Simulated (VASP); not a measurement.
# Ni2Ge (P-3m1) in VASP: single point with PBEsol

Aim: the single point of Ni2Ge with PBEsol.

Everything below comes from runs of VASP 6.6.1. Logs are shortened: lines on timing, memory, paths and dates and some standing lists are left out, and cuts for length are marked.

### 1 The cell of the first run

It takes space group P-3m1 (No. 164, trigonal). Conventional cell: a = 3.972 Å, b = 3.972 Å, c = 5.014 Å, α = 90.00°, β = 90.00°, γ = 120.00°. Ni (site symmetry 3m) has 5 Ge at 2.35 to 2.54 Å and 9 Ni at 2.50 to 3.03 Å within 3.1 Å. Within 3.3 Å of Ni (site symmetry -3m) lie 8 Ni at 2.51 to 2.75 Å and 6 Ge at 2.51 Å. Within 3.3 Å of Ni (site symmetry -3m) lie 8 Ni at 2.50 to 2.51 Å and 6 Ge at 2.73 Å. Within 3.1 Å of Ge (site symmetry 3m) lie 11 Ni at 2.35 to 2.73 Å and 3 Ge at 3.07 Å.

### 2 Single point, PBEsol (atoms displaced along a vibrational mode)

The input, INCAR:

```
SYSTEM = Ni2Ge
PREC = Accurate
ENCUT = 520
EDIFF = 1E-6
ISMEAR = 0
SIGMA = 0.15
LREAL = .False.
LASPH = .True.
NELM = 100
ALGO = Fast
ISIF = 2
LWAVE = .False.
LCHARG = .False.
GGA = PS
NBANDS = 43
```

The input, KPOINTS:

```
Automatic mesh
0
Gamma
  12 12 10
  0 0 0
```

The input, POSCAR:

```
Ni2Ge
1.0
    3.9719628383      0.0000000000      0.0000000000
   -1.9859814191      3.4398207208      0.0000000000
    0.0000000000      0.0000000000      5.0140594270
Ni Ge
4 2
Direct
    0.6666666667      0.3333333333      0.3023527900
    0.3333333333      0.6666666667      0.6976472100
    0.0000000000      0.0000000000      0.0000000000
    0.0000000000      0.0000000000      0.5000000000
    0.6666666667      0.3333333333      0.7964555782
    0.3333333333      0.6666666667      0.2035444218
```

Potentials or basis: VASP PAW PBE potentials, release 64 (Ni, Ge_d).

Launch:

```console
cat potpaw_PBE.64/Ni/POTCAR potpaw_PBE.64/Ge_d/POTCAR > POTCAR
mpirun -np 1 vasp_std > vasp.out
```

OUTCAR:

```text
SYSTEM = Ni2Ge
   PREC = Accurate
   ENCUT = 520
   EDIFF = 1E-6
   ISMEAR = 0
   LREAL = .False.
   LASPH = .True.
   NELM = 100
   ISIF = 2
   GGA = PS

 ion  position               nearest neighbor table
   1  0.667  0.333  0.302-   6 2.35   6 2.35   6 2.35   5 2.48   4 2.50   4 2.50   4 2.50   5 2.54
                             3 2.75   3 2.75   3 2.75   2 3.03   2 3.03   2 3.03
   2  0.333  0.667  0.698-   5 2.35   5 2.35   5 2.35   6 2.48   4 2.50   4 2.50   4 2.50   6 2.54
                             3 2.75   3 2.75   3 2.75   1 3.03   1 3.03   1 3.03
   3  0.000  0.000  0.000-   4 2.51   4 2.51   6 2.51   5 2.51   6 2.51   5 2.51   5 2.51   6 2.51
                             1 2.75   2 2.75   2 2.75   1 2.75   2 2.75   1 2.75
   4  0.000  0.000  0.500-   1 2.50   2 2.50   2 2.50   1 2.50   1 2.50   2 2.50   3 2.51   3 2.51
                             6 2.73   5 2.73   5 2.73   6 2.73   5 2.73   6 2.73
   5  0.667  0.333  0.796-   2 2.35   2 2.35   2 2.35   1 2.48   3 2.51   3 2.51   3 2.51   1 2.54
                             4 2.73   4 2.73   4 2.73
   6  0.333  0.667  0.204-   1 2.35   1 2.35   1 2.35   2 2.48   3 2.51   3 2.51   3 2.51   2 2.54
                             4 2.73   4 2.73   4 2.73

  LATTYP: Found a hexagonal cell.
 ALAT       =     3.9719628383
 C/A-ratio  =     1.2623631265

  Lattice vectors:

 A1 = (   3.9719628383,   0.0000000000,   0.0000000000)
 A2 = (  -1.9859814191,   3.4398207208,   0.0000000000)
 A3 = (   0.0000000000,   0.0000000000,   5.0140594270)

Analysis of symmetry for initial positions (statically):
=====================================================================
 Subroutine PRICEL returns:
 Original cell was already a primitive cell.

 Routine SETGRP: Setting up the symmetry group for a
 hexagonal supercell.

 Subroutine GETGRP returns: Found 12 space group operations
 (whereof 12 operations were pure point group operations)
 out of a pool of 24 trial point group operations.

The static configuration has the point symmetry D_3d.

Analysis of symmetry for dynamics (positions and initial velocities):
=====================================================================
 Subroutine PRICEL returns:
 Original cell was already a primitive cell.

 Routine SETGRP: Setting up the symmetry group for a
 hexagonal supercell.

 Subroutine GETGRP returns: Found 12 space group operations
 (whereof 12 operations were pure point group operations)
 out of a pool of 24 trial point group operations.

The dynamic configuration has the point symmetry D_3d.

 Subroutine INISYM returns: Found 12 space group operations
[... 110 lines left out ...]
   NFREE  =      0    steps in history (QN), initial steepest desc. (CG)
   ISIF   =      2    stress and relaxation
   ISYM   =      2    0-nonsym 1-usesym 2-fastsym
   POTIM  = 0.5000    time-step for ionic-motion
   TEBEG  =    0.0;   TEEND  =   0.0 temperature during run
   PSTRESS=    0.0 pullay stress
   NELECT =      68.0000    total number of electrons
   NUPDOWN=      -1.0000    fix difference up-down
   EMIN   =  10.00;   EMAX   =-10.00  energy-range for DOS
   EFERMI =   0.00;   METHOD = LEGACY
   ISMEAR =     0;   SIGMA  =   0.15  broadening in eV -4-tet -1-fermi 0-gaus
   EFERMI_NEDOS =   21; number of points for ismear=-14 and -15
   IALGO  =     68    algorithm
   IMIX   =      4    mixing-type and parameters
     AMIX     =   0.40;   BMIX     =  1.00
     AMIX_MAG =   1.60;   BMIX_MAG =  1.00
  volume/ion in A,a.u.               =      11.42        77.05
  Fermi-wavevector in a.u.,A,eV,Ry     =   1.633056  3.086028 36.284979  2.666871
  Thomas-Fermi vector in A             =   2.724924
   LORBIT       =      0    0 simple, 1 ext, 2 COOP (PROOUT), +10 PAW based schemes
   GGA     = PS    functional components
   LHFCALC =     F    Hartree Fock is set to
   AEXX    =    0.0000 exact exchange contribution
   IVDW    =     0    specifies the selected vdW correction
   LEPSILON=     F    determine dielectric tensor
   LRPA    =     F    only Hartree local field effects (RPA)
 non-spin polarized calculation
 RMM-DIIS sequential band-by-band and
 Gauss-broadening in eV      SIGMA  =   0.15
  energy-cutoff  :      520.00
  volume of cell :       68.51
 maximum number of plane-waves:      1885
 NGX is ok and might be reduce to    30

 number of electron      68.0000048 magnetization

 Free energy of the ion-electron system (eV)
  ---------------------------------------------------
  ext. energy  EPLUGINS =         0.00000000
  ---------------------------------------------------
  free energy    TOTEN  =       -36.22334969 eV

  energy without entropy =      -36.18136463  energy(sigma->0) =      -36.20235716

 E-fermi :  10.3394     XC(G=0): -13.5113

 val. band max:       10.3368367345   @ k =   0.2500   0.2500   0.4000
 cond. band min:      10.3414861940   @ k =   0.2500   0.1667   0.3000
 fundamental gap:      0.0046494595
 Fermi energy:        10.3394404319

 k-point     1 :       0.0000    0.0000    0.0000
  band No.  band energies     occupation
      1     -14.5259      2.00000
      2     -14.5045      2.00000
      3     -14.5045      2.00000
      4     -14.4983      2.00000
      5     -14.4871      2.00000
      6     -14.4871      2.00000
[... 1093 lines left out ...]
     42      16.4381      0.00000
     43      17.1301      0.00000

 [... further k-points ...]

------------------------ aborting loop because EDIFF is reached ----------------------------------------

  FORCE on cell =-STRESS in cart. coord.  units (eV):
  Direction    XX          YY          ZZ          XY          YZ          ZX
  --------------------------------------------------------------------------------------
  -------------------------------------------------------------------------------------
  Total       -0.0072660     -0.0072660     -0.2866242     -0.0000000      0.0000000     -0.0000000
  in kB       -0.1699330     -0.1699330     -6.7033655     -0.0000000      0.0000000     -0.0000000
  external PRESSURE =      -2.3477439 kB  Pullay stress =       0.0000000 kB

 VOLUME and BASIS-vectors are now :
 -----------------------------------------------------------------------------
  energy-cutoff  :      520.00
  volume of cell :       68.51
      direct lattice vectors                 reciprocal lattice vectors
     3.971962838  0.000000000  0.000000000     0.251764692  0.145356413  0.000000000
    -1.985981419  3.439820721  0.000000000     0.000000000  0.290712825  0.000000000
     0.000000000  0.000000000  5.014059427     0.000000000  0.000000000  0.199439200

 POSITION                                       TOTAL-FORCE (eV/Angst)
 -----------------------------------------------------------------------------------
      1.98598      1.14661      1.51601         0.000000     -0.000000     -0.450367
     -0.00000      2.29321      3.49804         0.000000      0.000000      0.450367
      0.00000      0.00000      0.00000        -0.000000      0.000000      0.000000
      0.00000      0.00000      2.50703        -0.000000      0.000000      0.000000
      1.98598      1.14661      3.99348        -0.000000      0.000000     -0.660990
     -0.00000      2.29321      1.02058        -0.000000     -0.000000      0.660990
 -----------------------------------------------------------------------------------
    total drift:                               -0.000000      0.000000      0.000000

  FREE ENERGIE OF THE ION-ELECTRON SYSTEM (eV)
  ---------------------------------------------------
  free  energy   TOTEN  =       -36.2233496941 eV

  energy  without entropy=      -36.1813646265  energy(sigma->0) =      -36.20235716
```

OSZICAR:

```text
N       E                     dE             d eps       ncg     rms          rms(c)
DAV:   1     0.593940280284E+03    0.59394E+03   -0.29263E+04 16050   0.386E+03
DAV:   2     0.623515873486E+02   -0.53159E+03   -0.50802E+03 13932   0.719E+02
DAV:   3    -0.352751182660E+02   -0.97627E+02   -0.93998E+02 14007   0.224E+02
DAV:   4    -0.404125400012E+02   -0.51374E+01   -0.50900E+01 15628   0.611E+01
DAV:   5    -0.405233661192E+02   -0.11083E+00   -0.11075E+00 16791   0.872E+00    0.212E+01
RMM:   6    -0.414678506258E+02   -0.94448E+00   -0.54406E+01 17804   0.575E+01    0.201E+01
RMM:   7    -0.364663706135E+02    0.50015E+01   -0.11976E+01 16754   0.309E+01    0.678E+00
RMM:   8    -0.370750120526E+02   -0.60864E+00   -0.19478E+00 18738   0.108E+01    0.108E+01
RMM:   9    -0.362330284592E+02    0.84198E+00   -0.83888E-01 17842   0.770E+00    0.138E+00
RMM:  10    -0.362434631723E+02   -0.10435E-01   -0.99722E-02 21087   0.212E+00    0.181E+00
RMM:  11    -0.362237198226E+02    0.19743E-01   -0.44666E-02 20367   0.168E+00    0.459E-01
RMM:  12    -0.362230818077E+02    0.63801E-03   -0.85785E-03 20976   0.598E-01    0.161E-01
RMM:  13    -0.362233132410E+02   -0.23143E-03   -0.23274E-03 22836   0.308E-01    0.764E-02
RMM:  14    -0.362233396141E+02   -0.26373E-04   -0.60145E-04 22381   0.172E-01    0.482E-02
RMM:  15    -0.362233455972E+02   -0.59831E-05   -0.23168E-04 24859   0.823E-02    0.108E-02
RMM:  16    -0.362233490763E+02   -0.34791E-05   -0.31221E-05 23284   0.279E-02    0.516E-03
RMM:  17    -0.362233496941E+02   -0.61778E-06   -0.45628E-06 15576   0.134E-02
   1 F= -.36223350E+02 E0= -.36202357E+02  d E =-.419851E-01
```

Run time: 8.8 min. Hardware: 1 thread of Intel Xeon Platinum 8259CL at 2.50GHz (Skylake/Cascade Lake), shared host; peak memory 0.47 GiB.

Results:

- Free energy: -36.2233 eV
- Pressure: -0.2 GPa
- Largest force: 0.661 eV/Å
- Band gap on the k mesh: zero (bands 34 and 35 overlap by 2.85 eV)

Forces on the atoms (eV/Å):
```
Ni   0.000  0.000 -0.450
Ni   0.000  0.000  0.450
Ni   0.000  0.000  0.000
Ni   0.000  0.000  0.000
Ge   0.000  0.000 -0.661
Ge   0.000  0.000  0.661
```

Caveat: the cell differs from its parent crystal (atoms displaced along a vibrational mode); the PAW data sets were made with another functional, which shifts forces and pressure a little. Spin polarisation is off, so any magnetic state and its effect on volume and gap are missing.
